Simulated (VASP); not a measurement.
# Ba3Ti4AlO12 (a cell with a defect) in VASP: electric field gradients with PBEsol

Aim: the electric field gradients of Ba3Ti4AlO12 (a cell with a defect) with PBEsol.

All numbers are computed with VASP 6.6.1; they aren't measurements. Logs are shortened: lines on timing, memory, paths and dates and some standing lists are left out, and cuts for length are marked.

### Step 1. The cell of the first run

The cell holds a defect, 20 atoms: a = 6.939 Å, b = 6.939 Å, c = 6.939 Å, α = 109.47°, β = 109.47°, γ = 109.47°.

### Step 2. Electric field gradients, PBEsol

Contents of INCAR:

```
SYSTEM = Ba3Ti4AlO12
ALGO = Normal
AMIX = 0.1
AMIX_MAG = 0.4
BMIX = 1E-4
BMIX_MAG = 1E-4
EDIFF = 1E-8
ENCUT = 520
GGA = PS
GGA_COMPAT = .False.
ISIF = 2
ISMEAR = -5
KPAR = 4
LASPH = .True.
LCHARG = .False.
LEFG = .True.
LREAL = .False.
LWAVE = .False.
NBANDS = 92
NELECT = 152.0
NELM = 300
PREC = Accurate
SIGMA = 0.1
```

Contents of KPOINTS:

```
k-points
0
Gamma
  3 3 3
  0 0 0
```

Contents of POSCAR:

```
Ba3Ti4AlO12
1.0
   -4.0060000000      4.0060000000      4.0060000000
    4.0060000000     -4.0060000000      4.0060000000
    4.0060000000      4.0060000000     -4.0060000000
Al Ba Ti O
1 3 4 12
Direct
    0.5000000000      0.5000000000      0.5000000000
    0.0000000000      0.0000000000      0.5000000000
    0.0000000000      0.5000000000      0.0000000000
    0.5000000000      0.0000000000      0.0000000000
    0.0000000000      0.0000000000      0.0000000000
    0.5000000000      0.5000000000      0.0000000000
    0.5000000000      0.0000000000      0.5000000000
    0.0000000000      0.5000000000      0.5000000000
    0.0000000000      0.2500000000      0.2500000000
    0.5000000000      0.7500000000      0.2500000000
    0.5000000000      0.2500000000      0.7500000000
    0.0000000000      0.7500000000      0.7500000000
    0.2500000000      0.0000000000      0.2500000000
    0.7500000000      0.5000000000      0.2500000000
    0.7500000000      0.0000000000      0.7500000000
    0.2500000000      0.5000000000      0.7500000000
    0.2500000000      0.2500000000      0.0000000000
    0.7500000000      0.7500000000      0.0000000000
    0.7500000000      0.2500000000      0.5000000000
    0.2500000000      0.7500000000      0.5000000000
```

Potentials or basis: VASP PAW PBE potentials, release 64 (Al, Ba_sv, Ti_sv, O).

Launch:

```sh
$ cat potpaw_PBE.64/Al/POTCAR potpaw_PBE.64/Ba_sv/POTCAR potpaw_PBE.64/Ti_sv/POTCAR potpaw_PBE.64/O/POTCAR > POTCAR
$ mpirun -np 4 vasp_std > vasp.out
```

OUTCAR:

```text
SYSTEM = Ba3Ti4AlO12
   AMIX = 0.1
   AMIX_MAG = 0.4
   EDIFF = 1E-8
   ENCUT = 520
   GGA = PS
   ISIF = 2
   ISMEAR = -5
   LASPH = .True.
   LREAL = .False.
   NELECT = 152.0
   NELM = 300
   PREC = Accurate

 ion  position               nearest neighbor table
   1  0.500  0.500  0.500-   2 4.01   3 4.01   4 4.01   4 4.01   3 4.01   2 4.01
   2  0.000  0.000  0.500-   9 2.83  11 2.83  12 2.83  13 2.83  15 2.83  16 2.83  17 2.83  19 2.83
                            20 2.83  18 2.83  14 2.83  10 2.83   5 3.47   5 3.47   6 3.47   8 3.47
   3  0.000  0.500  0.000-   9 2.83  10 2.83  12 2.83  13 2.83  14 2.83  16 2.83  17 2.83  18 2.83
                            20 2.83  19 2.83  15 2.83  11 2.83   5 3.47   8 3.47   6 3.47   5 3.47
   4  0.500  0.000  0.000-   9 2.83  10 2.83  11 2.83  13 2.83  14 2.83  15 2.83  17 2.83  18 2.83
                            19 2.83  20 2.83  16 2.83  12 2.83   5 3.47   7 3.47   6 3.47   6 3.47
   5  0.000  0.000  0.000-   9 2.00  12 2.00  13 2.00  15 2.00  17 2.00  18 2.00   2 3.47   3 3.47
                             4 3.47   2 3.47   3 3.47   4 3.47
   6  0.500  0.500  0.000-  10 2.00  11 2.00  14 2.00  16 2.00  17 2.00  18 2.00   2 3.47   3 3.47
                             4 3.47   4 3.47   3 3.47   2 3.47
   7  0.500  0.000  0.500-  10 2.00  11 2.00  13 2.00  15 2.00  19 2.00  20 2.00   2 3.47   3 3.47
                             4 3.47   4 3.47   2 3.47   3 3.47
   8  0.000  0.500  0.500-   9 2.00  12 2.00  14 2.00  16 2.00  19 2.00  20 2.00   2 3.47   3 3.47
                             4 3.47   3 3.47   2 3.47   4 3.47
   9  0.000  0.250  0.250-   5 2.00   8 2.00   2 2.83   3 2.83   4 2.83
  10  0.500  0.750  0.250-   6 2.00   7 2.00   2 2.83   4 2.83   3 2.83
  11  0.500  0.250  0.750-   6 2.00   7 2.00   3 2.83   4 2.83   2 2.83
  12  0.000  0.750  0.750-   5 2.00   8 2.00   4 2.83   2 2.83   3 2.83
  13  0.250  0.000  0.250-   5 2.00   7 2.00   2 2.83   4 2.83   3 2.83
  14  0.750  0.500  0.250-   6 2.00   8 2.00   2 2.83   3 2.83   4 2.83
  15  0.750  0.000  0.750-   5 2.00   7 2.00   4 2.83   2 2.83   3 2.83
  16  0.250  0.500  0.750-   6 2.00   8 2.00   3 2.83   4 2.83   2 2.83
  17  0.250  0.250  0.000-   5 2.00   6 2.00   3 2.83   4 2.83   2 2.83
  18  0.750  0.750  0.000-   5 2.00   6 2.00   4 2.83   2 2.83   3 2.83
  19  0.750  0.250  0.500-   7 2.00   8 2.00   2 2.83   3 2.83   4 2.83
  20  0.250  0.750  0.500-   7 2.00   8 2.00   2 2.83   4 2.83   3 2.83

  LATTYP: Found a body centered cubic cell.
 ALAT       =     8.0120000000

  Lattice vectors:

 A1 = (  -4.0060000000,   4.0060000000,   4.0060000000)
 A2 = (   4.0060000000,  -4.0060000000,   4.0060000000)
 A3 = (   4.0060000000,   4.0060000000,  -4.0060000000)

Analysis of symmetry for initial positions (statically):
=====================================================================
[... 570 lines left out ...]
  Total      -22.6769539    -22.6769539    -22.6769539     -0.0000000     -0.0000000      0.0000000
  in kB     -141.2870879   -141.2870879   -141.2870879     -0.0000000     -0.0000000      0.0000000
  external PRESSURE =    -141.2870879 kB  Pullay stress =       0.0000000 kB

 VOLUME and BASIS-vectors are now :
 -----------------------------------------------------------------------------
  energy-cutoff  :      520.00
  volume of cell :      257.15
      direct lattice vectors                 reciprocal lattice vectors
    -4.006000000  4.006000000  4.006000000     0.000000000  0.124812781  0.124812781
     4.006000000 -4.006000000  4.006000000     0.124812781  0.000000000  0.124812781
     4.006000000  4.006000000 -4.006000000     0.124812781  0.124812781  0.000000000

 POSITION                                       TOTAL-FORCE (eV/Angst)
 -----------------------------------------------------------------------------------
      2.00300      2.00300      2.00300        -0.000000     -0.000000     -0.000000
      2.00300      2.00300     -2.00300        -0.000000     -0.000000     -0.000000
      2.00300     -2.00300      2.00300        -0.000000     -0.000000     -0.000000
     -2.00300      2.00300      2.00300        -0.000000     -0.000000     -0.000000
      0.00000      0.00000      0.00000        -0.000000     -0.000000     -0.000000
      0.00000      0.00000      4.00600        -0.000000     -0.000000     -0.000000
[... 12 lines left out ...]
      0.00000      4.00600      2.00300         0.407693     -0.407693     -0.000000
      4.00600      0.00000      2.00300        -0.407693      0.407693     -0.000000
 -----------------------------------------------------------------------------------
    total drift:                                0.000000      0.000000     -0.000000

  FREE ENERGIE OF THE ION-ELECTRON SYSTEM (eV)
  ---------------------------------------------------
  free  energy   TOTEN  =      -167.7338105095 eV

  energy  without entropy=     -167.7338105095  energy(sigma->0) =     -167.73381051

 Electric field gradients (V/A^2)
---------------------------------------------------------------------
 ion       V_xx      V_yy      V_zz      V_xy      V_xz      V_yz
---------------------------------------------------------------------
   1      -0.000    -0.000    -0.000     0.000     0.000     0.000
   2      15.370    15.370   -30.740    -0.000    -0.000    -0.000
   3      15.370   -30.740    15.370    -0.000    -0.000    -0.000
   4     -30.740    15.370    15.370    -0.000    -0.000    -0.000
   5       0.000    -0.000    -0.000     2.236     2.236     2.236
   6       0.000     0.000    -0.000     2.236    -2.238    -2.238
[... 12 lines left out ...]
  19      -4.018    -4.018     8.037   -27.442     0.003     0.003
  20      -4.018    -4.018     8.037   -27.442     0.003     0.003
---------------------------------------------------------------------

 Electric field gradients after diagonalization (V/A^2)
 (convention: |V_zz| > |V_xx| > |V_yy|)
----------------------------------------------------------------------
 ion       V_xx      V_yy      V_zz     asymmetry (V_yy - V_xx)/ V_zz
----------------------------------------------------------------------
   1      -0.000    -0.000     0.000       0.000
   2      15.370    15.370   -30.740       0.000
   3      15.370    15.370   -30.740       0.000
   4      15.370    15.370   -30.740       0.000
   5      -2.236    -2.236     4.471       0.000
   6      -2.239    -2.236     4.475       0.001
[... 12 lines left out ...]
  19      23.424     8.037   -31.460       0.489
  20      23.424     8.037   -31.460       0.489
----------------------------------------------------------------------

           NMR quadrupolar parameters

 Cq : quadrupolar parameter    Cq=e*Q*V_zz/h
 eta: asymmetry parameters     (V_yy - V_xx)/ V_zz
 Q  : nuclear electric quadrupole moment in mb (millibarn)
----------------------------------------------------------------------
 ion       Cq(MHz)       eta       Q (mb)
----------------------------------------------------------------------
   1       0.000       0.000       1.000
   2      -0.074       0.000       1.000
   3      -0.074       0.000       1.000
   4      -0.074       0.000       1.000
   5       0.011       0.000       1.000
   6       0.011       0.001       1.000
[... 12 lines left out ...]
  19      -0.076       0.489       1.000
  20      -0.076       0.489       1.000
----------------------------------------------------------------------
```

stdout:

```text
POSCAR found type information on POSCAR AlBaTiO
 POSCAR found :  4 types and      20 ions
 scaLAPACK will be used
 -----------------------------------------------------------------------------
|                                                                             |
[... 86 lines left out ...]
|     occupations, so forces and stress will be inaccurate. We suggest        |
|     using a different smearing scheme ISMEAR = 1 or 2 for metals in         |
|     relaxations.                                                            |
|                                                                             |
 -----------------------------------------------------------------------------
```

Run time: 8.9 min. Hardware: 4 MPI ranks of Intel Xeon Platinum 8259CL at 2.50GHz (Skylake/Cascade Lake), shared host; peak memory 0.48 GiB.

Results:

```
Free energy                             : -167.7338 eV
Largest force                           : 0.577 eV/Å
Largest electric field gradient by atom : Al -0.0; Ba -30.7; Ti +4.5; O -31.5 V/Å²
```

Forces in eV/Å, atoms in the order of the input:
```
Al   0.000  0.000  0.000
Ba   0.000  0.000  0.000
Ba   0.000  0.000  0.000
Ba   0.000  0.000  0.000
Ti   0.000  0.000  0.000
Ti   0.000  0.000  0.000
Ti   0.000  0.000  0.000
Ti   0.000  0.000  0.000
O    0.000  0.408  0.408
O    0.000  0.408 -0.408
O    0.000 -0.408  0.408
O    0.000 -0.408 -0.408
O    0.408  0.000  0.408
O    0.408  0.000 -0.408
O   -0.408  0.000 -0.408
O   -0.408  0.000  0.408
O    0.408  0.408  0.000
O   -0.408 -0.408  0.000
O    0.408 -0.408  0.000
O   -0.408  0.408  0.000
```

Levels at points of the mesh, in eV from the Fermi level:
```
           k point  band 74  band 75  band 76  band 77  band 78  band 79
(0.00, 0.00, 0.00)    -0.06    -0.05    -0.05    -0.05     1.79     1.79
```

Electric field gradients, principal values (V/Å²):
| atom | least | middle | greatest (by size) |
| --- | --- | --- | --- |
| 1 Al | 0.000 | 0.000 | 0.000 |
| 2 Ba | 15.370 | 15.370 | -30.740 |
| 3 Ba | 15.370 | 15.370 | -30.740 |
| 4 Ba | 15.370 | 15.370 | -30.740 |
| 5 Ti | -2.236 | -2.236 | 4.471 |
| 6 Ti | -2.236 | -2.239 | 4.475 |
| 7 Ti | -2.236 | -2.239 | 4.475 |
| 8 Ti | -2.236 | -2.239 | 4.475 |
| 9 O | 8.038 | 23.426 | -31.463 |
| 10 O | 8.037 | 23.424 | -31.460 |
| 11 O | 8.037 | 23.424 | -31.460 |
| 12 O | 8.038 | 23.426 | -31.463 |
| 13 O | 8.038 | 23.426 | -31.463 |
| 14 O | 8.037 | 23.424 | -31.460 |
| 15 O | 8.038 | 23.426 | -31.463 |
| 16 O | 8.037 | 23.424 | -31.460 |
| 17 O | 8.038 | 23.426 | -31.463 |
| 18 O | 8.038 | 23.426 | -31.463 |
| 19 O | 8.037 | 23.424 | -31.460 |
| 20 O | 8.037 | 23.424 | -31.460 |

Caveat: the k points lie up to 0.37 Å⁻¹ apart; the cell carries a net charge on a neutralising background, which shifts energy and pressure; the cell is charged against a uniform background, so pressure and absolute levels hang on convention; without QUAD_EFG the Cq values of the log hold for a quadrupole moment of 1 mb, not for the nuclei; the PAW data sets were made with another functional, which shifts forces and pressure a little; spin-orbit coupling is left out, which moves the levels of the heavy elements; semilocal functionals often make such compounds metallic where correlation or magnetic order opens a gap, which also shifts bond lengths; tetrahedron occupations give inexact forces and stress in metals.
